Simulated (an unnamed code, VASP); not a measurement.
Two plane-wave programs on MoS2

File INCAR:

```
SYSTEM = MoS2
PREC = Accurate ; ENCUT = 400
EDIFF = 1E-6 ; ISMEAR = 0
SIGMA = 0.05 ; LREAL = .False.
LASPH = .True. ; NELM = 120
ALGO = Normal ; ISIF = 2
LWAVE = .False. ; LCHARG = .False.
LDIPOL = .True. ; IDIPOL = 3
DIPOL = 0.5 0.5 0.401 ; GGA = PE
IVDW = 12 ; NBANDS = 35
GGA_COMPAT = .False. ; NELMDL = -8
```

KPOINTS

```
Automatic mesh
0
Gamma
  9 9 1
  0 0 0
```

File POSCAR:

```
MoS2
1.0
    3.1540350539      0.0000000000      0.0000000000
   -1.5770175269      2.7314744811      0.0000000000
    0.0000000000      0.0000000000     23.7698275840
Mo S
2 4
Direct
    0.0000000000      0.0000000000      0.2552587676
    0.0000000000      0.3333333333      0.5465908679
    0.3333333333      0.6666666667      0.3212019004
    0.3333333333      0.6666666667      0.1893156349
    0.3333333333      1.0000000000      0.6125340006
    0.3333333333      1.0000000000      0.4806477351
```

Input for the unnamed code:

```yaml
crystal:
  lattice:
    - [3.1540350539, 0.0, 0.0]
    - [-1.5770175269, 2.7314744811, 0.0]
    - [0.0, 0.0, 23.769827584]
  atoms:
    - { symbol: Mo, position: [0.0, 0.0, 0.2552587676] }
    - { symbol: S, position: [0.3333333333, 0.6666666667, 0.3212019004] }
    - { symbol: S, position: [0.3333333333, 0.6666666667, 0.1893156349] }
    - { symbol: Mo, position: [0.0, 0.3333333333, 0.5465908679] }
    - { symbol: S, position: [0.3333333333, 1.0, 0.6125340006] }
    - { symbol: S, position: [0.3333333333, 1.0, 0.4806477351] }
basis:
  ecutwfc: 420
kpoints:
  mp_grid: { grid: [9, 9, 1] }
hamiltonian:
  xc: pbe
  pseudopotentials: { kind: paw, paw: { folder: soft_1 } }
  dispersion: d3bj
scf:
  occupations: { method: gaussian, width: 0.05 }
output:
  forces: true
  eigenvalues: true
efield:
  axis: 3
  dipole_correction: true
  ramp_width: 0.04
```

Alike in both runs: task single point; functional PBE; dispersion D3(BJ); k mesh 9 × 9 × 1; occupations gaussian, width 0.05 eV; no spin polarisation.

|  | VASP | unnamed code |
| --- | --- | --- |
| version | VASP 6.6.1 | unnamed code |
| potentials or method | VASP PAW PBE potentials, release 64 (Mo_sv, S), cutoff 400 eV | scalar-relativistic, plane waves, PAW |
| valence electrons in the cell | 52 | 52 |

```tsv
	VASP	unnamed code	unnamed code less VASP
gap on the k mesh at the Fermi level (eV)	1.66	1.65	-0.013
least direct gap on the mesh (eV)	1.77	1.77	-0.004
rms of the force components (eV/Å)	0.021	0.023	+0.0022
```

Run times:

- unnamed code: 33 s of wall time on 2 threads of an Arm Neoverse N1, started by `dft run input.yaml --threads 2 --pin off --max-ram 6144MiB --backend cpu --events-out ev --progress --plain --runs-dir out`.

Each run was timed once on a host shared with other jobs, which can slow it. A run may also have computed things that aren't shown. The unnamed code was a development build. These times show the scale of the cost.
